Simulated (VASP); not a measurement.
# BaS in VASP: a series of runs

Runs on BaS. Level: HSE06. Tasks: single point.

All numbers are computed with VASP 6.6.1; they aren't measurements. Logs are shortened: lines on timing, memory, paths and dates and some standing lists are left out, and cuts for length are marked.

## Step 1: The cell of the first run

Symmetry: Fm-3m, No. 225, cubic system. Conventional cell: a = 6.523 Å, b = 6.523 Å, c = 6.523 Å, α = 90.00°, β = 90.00°, γ = 90.00°. Within 4.3 Å of Ba (site symmetry m-3m) lie 6 S at 3.26 Å. S (site symmetry m-3m) has 6 Ba at 3.26 Å within 4.3 Å.

## Step 2: Single point, HSE06 (strain +1.5%)

The input, POSCAR:

```
BaS
1.0
    0.0000000000      3.2612575304      3.2612575304
    3.2612575304      0.0000000000      3.2612575304
    3.2612575304      3.2612575304      0.0000000000
Ba S
1 1
Direct
    0.0000000000      0.0000000000      0.0000000000
    0.5000000000      0.5000000000      0.5000000000
```

The input, INCAR.step1:

```
SYSTEM = BaS
PREC = Accurate ; ENCUT = 520
EDIFF = 1E-5 ; ISMEAR = 0
SIGMA = 0.01 ; LREAL = .False.
LASPH = .True. ; NELM = 80
ALGO = Normal ; ISIF = 2
LWAVE = .True. ; LCHARG = .False.
NBANDS = 15 ; GGA = PE
KPAR = 2
```

The input, INCAR.step2:

```
SYSTEM = BaS
PREC = Accurate ; ENCUT = 520
EDIFF = 1E-6 ; ISMEAR = 0
SIGMA = 0.01 ; LREAL = .False.
LASPH = .True. ; NELM = 80
ALGO = Normal ; ISIF = 2
LWAVE = .False. ; LCHARG = .False.
GGA = PE ; LHFCALC = .True.
HFSCREEN = 0.2079 ; PRECFOCK = Normal
NBANDS = 15 ; ISTART = 1
KPAR = 2
```

The input, KPOINTS:

```
Automatic mesh
0
Gamma
  6 6 6
  0 0 0
```

Potentials or basis: VASP PAW PBE potentials, release 64 (Ba_sv, S).

Run with:

```console
$ cat potpaw_PBE.64/Ba_sv/POTCAR potpaw_PBE.64/S/POTCAR > POTCAR
$ cp INCAR.step1 INCAR
$ mpirun -np 2 vasp_std > vasp.out
$ cp INCAR.step2 INCAR
$ mpirun -np 2 vasp_std > vasp.out
```

OUTCAR:

```text
SYSTEM = BaS
   PREC = Accurate
   ENCUT = 520
   EDIFF = 1E-6
   ISMEAR = 0
   LREAL = .False.
   LASPH = .True.
   NELM = 80
   ISIF = 2
   GGA = PE
   LHFCALC = .True.
   HFSCREEN = 0.2079
   PRECFOCK = Normal
   ISTART = 1

 ion  position               nearest neighbor table
   1  0.000  0.000  0.000-   2 3.26   2 3.26   2 3.26   2 3.26   2 3.26   2 3.26
   2  0.500  0.500  0.500-   1 3.26   1 3.26   1 3.26   1 3.26   1 3.26   1 3.26

  LATTYP: Found a face centered cubic cell.
 ALAT       =     6.5225150608

  Lattice vectors:

 A1 = (   0.0000000000,   3.2612575304,   3.2612575304)
 A2 = (   3.2612575304,   0.0000000000,   3.2612575304)
 A3 = (   3.2612575304,   3.2612575304,   0.0000000000)

Analysis of symmetry for initial positions (statically):
=====================================================================
 Subroutine PRICEL returns:
 Original cell was already a primitive cell.

 Routine SETGRP: Setting up the symmetry group for a
 face centered cubic supercell.

 Subroutine GETGRP returns: Found 48 space group operations
 (whereof 48 operations were pure point group operations)
 out of a pool of 48 trial point group operations.

The static configuration has the point symmetry O_h .

Analysis of symmetry for dynamics (positions and initial velocities):
=====================================================================
 Subroutine PRICEL returns:
 Original cell was already a primitive cell.

 Routine SETGRP: Setting up the symmetry group for a
 face centered cubic supercell.

 Subroutine GETGRP returns: Found 48 space group operations
 (whereof 48 operations were pure point group operations)
 out of a pool of 48 trial point group operations.

The dynamic configuration has the point symmetry O_h .

 Subroutine INISYM returns: Found 48 space group operations
 (whereof 48 operations are pure point group operations),
 and found     1 'primitive' translations

----------------------------------------------------------------------------------------

                                     Primitive cell

  volume of cell :      69.3722

  direct lattice vectors                    reciprocal lattice vectors
     0.000000000  3.261257530  3.261257530    -0.153315093  0.153315093  0.153315093
     3.261257530  0.000000000  3.261257530     0.153315093 -0.153315093  0.153315093
     3.261257530  3.261257530  0.000000000     0.153315093  0.153315093 -0.153315093

  length of vectors
     4.612114630  4.612114630  4.612114630     0.265549530  0.265549530  0.265549530

  position of ions in fractional coordinates (direct lattice)
     0.000000000  0.000000000  0.000000000
     0.500000000  0.500000000  0.500000000

  ion indices of the primitive-cell ions
   primitive index   ion index
                 1           1
                 2           2

----------------------------------------------------------------------------------------

 KPOINTS: Automatic mesh

Automatic generation of k-mesh.
 Grid dimensions read from file:
 generate k-points for:    6    6    6

 Generating k-lattice:

  Cartesian coordinates                     Fractional coordinates (reciprocal lattice)
    -0.025552515  0.025552515  0.025552515     0.166666667  0.000000000  0.000000000
     0.025552515 -0.025552515  0.025552515     0.000000000  0.166666667  0.000000000
     0.025552515  0.025552515 -0.025552515     0.000000000  0.000000000  0.166666667

  Length of vectors
     0.044258255  0.044258255  0.044258255

  Shift w.r.t. Gamma in fractional coordinates (k-lattice)
     0.000000000  0.000000000  0.000000000

 Subroutine IBZKPT returns following result:
 ===========================================

 Found     16 irreducible k-points:

 Following reciprocal coordinates:
            Coordinates               Weight
  0.000000  0.000000  0.000000      1.000000
  0.166667  0.000000  0.000000      8.000000
  0.333333  0.000000  0.000000      8.000000
  0.500000  0.000000  0.000000      4.000000
  0.166667  0.166667  0.000000      6.000000
  0.333333  0.166667  0.000000     24.000000
[... 8 lines left out ...]
 -0.333333  0.333333  0.166667     24.000000
 -0.333333  0.500000  0.166667     12.000000
   k-points           NKPTS =     16   k-points in BZ     NKDIM =    216   number of bands    NBANDS=     15
   number of dos      NEDOS =    301   number of ions     NIONS =      2
   total plane-waves  NPLWV =  46656
   dimension x,y,z NGX =    36 NGY =   36 NGZ =   36
   dimension x,y,z NGXF=    72 NGYF=   72 NGZF=   72
   ions per type =               1   1
   NGX,Y,Z   is equivalent  to a cutoff of  12.98, 12.98, 12.98 a.u.
   NGXF,Y,Z  is equivalent  to a cutoff of  25.95, 25.95, 25.95 a.u.
 SYSTEM =  BaS
   PREC   = accura    normal or accurate (medium, high low for compatibility)
   ISTART =      1    job   : 0-new  1-cont  2-samecut
   ICHARG =      0    charge: 1-file 2-atom 10-const
   ISPIN  =      1    spin polarized calculation?
   LNONCOLLINEAR =      F non collinear calculations
   LSORBIT =      F    spin-orbit coupling
   LASPH  =      T    aspherical Exc in radial PAW
   ENCUT  =  520.0 eV  38.22 Ry    6.18 a.u.   8.58  8.58  8.58*2*pi/ulx,y,z
   NELM   =     80;   NELMIN=  2; NELMDL=  0     # of ELM steps
   EDIFF  = 0.1E-05   stopping-criterion for ELM
   LREAL  =      F    real-space projection
   EDIFFG = 0.1E-04   stopping-criterion for IOM
   NSW    =      0    number of steps for IOM
   IBRION =     -1    ionic relax: 0-MD 1-quasi-New 2-CG
   NFREE  =      0    steps in history (QN), initial steepest desc. (CG)
   ISIF   =      2    stress and relaxation
   ISYM   =      3    0-nonsym 1-usesym 2-fastsym
   POTIM  = 0.5000    time-step for ionic-motion
   TEBEG  =    0.0;   TEEND  =   0.0 temperature during run
   PSTRESS=    0.0 pullay stress
   NELECT =      16.0000    total number of electrons
   NUPDOWN=      -1.0000    fix difference up-down
   EMIN   =  10.00;   EMAX   =-10.00  energy-range for DOS
   EFERMI =   0.00;   METHOD = LEGACY
   ISMEAR =     0;   SIGMA  =   0.01  broadening in eV -4-tet -1-fermi 0-gaus
   EFERMI_NEDOS =   21; number of points for ismear=-14 and -15
   IALGO  =     38    algorithm
   IMIX   =      1    mixing-type and parameters
     AMIX     =   0.40;   BMIX     =  1.00
     AMIX_MAG =   1.60;   BMIX_MAG =  1.00
  volume/ion in A,a.u.               =      34.69       234.07
  Fermi-wavevector in a.u.,A,eV,Ry     =   1.003968  1.897224 13.714007  1.007951
  Thomas-Fermi vector in A             =   2.136553
   LORBIT       =      0    0 simple, 1 ext, 2 COOP (PROOUT), +10 PAW based schemes
   GGA     = PE    functional components
   LHFCALC =     T    Hartree Fock is set to
   PRECFOCK=normal    Normal, Fast or Accurate (Low or Medium for compatibility)
   ENCUT4O =  -1.0   cutoff for four orbital integrals eV
   NKREDX  =     1    reduce k-point grid by
   NKREDY  =     1    reduce k-point grid by
   NKREDZ  =     1    reduce k-point grid by
   AEXX    =    0.2500 exact exchange contribution
   HFSCREEN=    0.2079 screening length (either q_TF or 0.3 A-1)
   HFSCREENC=   0.2079 screening length for correlation (either q_TF or 0.3 A-1)
   ENCUTFOCK=  -1.0 apply spherical cutoff to Coloumb kernel
   IVDW    =     0    specifies the selected vdW correction
   LEPSILON=     F    determine dielectric tensor
   LRPA    =     F    only Hartree local field effects (RPA)
 non-spin polarized calculation
 Gauss-broadening in eV      SIGMA  =   0.01
  energy-cutoff  :      520.00
  volume of cell :       69.37
 maximum number of plane-waves:      1893
 NGX is ok and might be reduce to    36

 number of electron      15.9999999 magnetization

 Free energy of the ion-electron system (eV)
  ---------------------------------------------------
  ext. energy  EPLUGINS =         0.00000000
  ---------------------------------------------------
  free energy    TOTEN  =       -11.53332206 eV

  energy without entropy =      -11.53332206  energy(sigma->0) =      -11.53332206

 E-fermi :   0.5548     XC(G=0):  -7.0006

 val. band max:        0.4880214853   @ k =   0.0000   0.0000   0.0000
 cond. band min:       3.6016934826   @ k =   0.5000   0.5000   0.0000
 fundamental gap:      3.1136719973
 Fermi energy:         0.5547851013

 k-point     1 :       0.0000    0.0000    0.0000
  band No.  band energies     occupation
      1     -27.5334      2.00000
      2     -11.5362      2.00000
      3     -11.5362      2.00000
      4     -11.5362      2.00000
      5     -10.8470      2.00000
      6       0.4880      2.00000
      7       0.4880      2.00000
      8       0.4880      2.00000
      9       4.7515      0.00000
     10       5.3830      0.00000
     11       5.3830      0.00000
     12       5.3830      0.00000
     13       6.2720      0.00000
     14       6.2720      0.00000
     15      10.1107      0.00000

 k-point     2 :       0.1667    0.0000    0.0000
  band No.  band energies     occupation
      1     -27.5243      2.00000
      2     -11.9823      2.00000
      3     -11.5431      2.00000
      4     -11.5431      2.00000
      5     -10.3701      2.00000
      6      -0.1393      2.00000
      7       0.1762      2.00000
      8       0.1762      2.00000
      9       5.3429      0.00000
     10       5.7590      0.00000
     11       5.7863      0.00000
     12       5.7863      0.00000
     13       7.0120      0.00000
     14       7.0120      0.00000
     15      11.1478      0.00000

 k-point     3 :       0.3333    0.0000    0.0000
  band No.  band energies     occupation
      1     -27.5060      2.00000
      2     -12.4597      2.00000
      3     -11.5567      2.00000
      4     -11.5567      2.00000
      5      -9.8269      2.00000
      6      -1.0597      2.00000
      7      -0.3282      2.00000
      8      -0.3282      2.00000
      9       5.8742      0.00000
     10       6.8598      0.00000
     11       6.8598      0.00000
     12       7.2196      0.00000
     13       8.7171      0.00000
     14       8.7171      0.00000
     15      11.6885      0.00000

 k-point     4 :       0.5000    0.0000    0.0000
  band No.  band energies     occupation
      1     -27.4968      2.00000
      2     -12.6376      2.00000
      3     -11.5634      2.00000
      4     -11.5634      2.00000
      5      -9.6133      2.00000
      6      -1.4383      2.00000
      7      -0.5417      2.00000
      8      -0.5417      2.00000
      9       6.9287      0.00000
     10       6.9612      0.00000
     11       7.7866      0.00000
     12       7.7866      0.00000
     13      10.3055      0.00000
     14      10.3055      0.00000
     15      10.3886      0.00000
[... 163 lines left out ...]
 k-point    14 :       0.5000    0.3333    0.1667
  band No.  band energies     occupation
      1     -27.4943      2.00000
      2     -12.2963      2.00000
      3     -11.7194      2.00000
      4     -11.6295      2.00000
      5     -10.0602      2.00000
      6      -0.8331      2.00000
      7      -0.3159      2.00000
      8       0.0708      2.00000
      9       4.9365      0.00000
     10       6.8413      0.00000
     11       7.6349      0.00000
     12       7.9160      0.00000
     13       8.6987      0.00000
     14      10.1906      0.00000
     15      10.4384      0.00000

 k-point    15 :      -0.3333    0.3333    0.1667
  band No.  band energies     occupation
      1     -27.4884      2.00000
      2     -12.2881      2.00000
      3     -11.7661      2.00000
      4     -11.6830      2.00000
      5     -10.0498      2.00000
      6      -0.7906      2.00000
      7      -0.2341      2.00000
      8      -0.1874      2.00000
      9       5.8999      0.00000
     10       6.0125      0.00000
     11       7.9756      0.00000
     12       8.4479      0.00000
     13       8.7386      0.00000
     14      10.6877      0.00000
     15      10.7759      0.00000

 k-point    16 :      -0.3333    0.5000    0.1667
  band No.  band energies     occupation
      1     -27.4857      2.00000
      2     -11.9863      2.00000
      3     -11.8938      2.00000
      4     -11.7665      2.00000
      5     -10.3157      2.00000
      6      -0.4021      2.00000
      7      -0.1418      2.00000
      8       0.0599      2.00000
      9       4.6618      0.00000
     10       6.9813      0.00000
     11       7.5538      0.00000
     12       8.3475      0.00000
     13       8.9694      0.00000
     14       9.5953      0.00000
     15      11.1233      0.00000

------------------------ aborting loop because EDIFF is reached ----------------------------------------

  FORCE on cell =-STRESS in cart. coord.  units (eV):
  Direction    XX          YY          ZZ          XY          YZ          ZX
  --------------------------------------------------------------------------------------
  -------------------------------------------------------------------------------------
  Total       -0.7179415     -0.7179415     -0.7179415      0.0000000      0.0000000      0.0000000
  in kB      -16.5811389    -16.5811389    -16.5811389      0.0000000      0.0000000      0.0000000
  external PRESSURE =     -16.5811389 kB  Pullay stress =       0.0000000 kB

 VOLUME and BASIS-vectors are now :
 -----------------------------------------------------------------------------
  energy-cutoff  :      520.00
  volume of cell :       69.37
      direct lattice vectors                 reciprocal lattice vectors
     0.000000000  3.261257530  3.261257530    -0.153315093  0.153315093  0.153315093
     3.261257530  0.000000000  3.261257530     0.153315093 -0.153315093  0.153315093
     3.261257530  3.261257530  0.000000000     0.153315093  0.153315093 -0.153315093

 POSITION                                       TOTAL-FORCE (eV/Angst)
 -----------------------------------------------------------------------------------
      0.00000      0.00000      0.00000         0.000000      0.000000      0.000000
      3.26126      3.26126      3.26126        -0.000000     -0.000000     -0.000000
 -----------------------------------------------------------------------------------
    total drift:                                0.000007      0.000007      0.000009

  FREE ENERGIE OF THE ION-ELECTRON SYSTEM (eV)
  ---------------------------------------------------
  free  energy   TOTEN  =       -11.5333220599 eV

  energy  without entropy=      -11.5333220599  energy(sigma->0) =      -11.53332206
```

It took 20 min on 2 MPI ranks of Intel Xeon Platinum 8488C (Sapphire Rapids), shared host; peak memory 0.32 GiB.

What came out:

| Quantity | Value |
| --- | --- |
| Free energy | -11.5333 eV |
| Pressure | -1.7 GPa |
| Band gap on the k mesh | 3.11 eV (least direct gap 3.30 eV) |

Levels at points of the mesh, in eV from the valence-band top:
```csv
k point,band 4,band 5,band 6,band 7,band 8,band 9,band 10,band 11,band 12,band 13
"(0.00, 0.00, 0.00)",-12.02,-11.33,0.00,0.00,0.00,4.26,4.89,4.89,4.89,5.78
"(0.50, 0.00, 0.00)",-12.05,-10.10,-1.93,-1.03,-1.03,6.44,6.47,7.30,7.30,9.82
"(0.50, 0.50, 0.00)",-12.19,-11.22,-0.66,-0.19,-0.19,3.11,6.80,6.93,8.46,8.46
```

Caveat: the cell differs from its parent crystal (strain +1.5%); the PAW data sets were made with another functional, which shifts forces and pressure a little; spin-orbit coupling is left out, which moves the levels of the heavy elements.

(Part 1 of 2 ends here.)
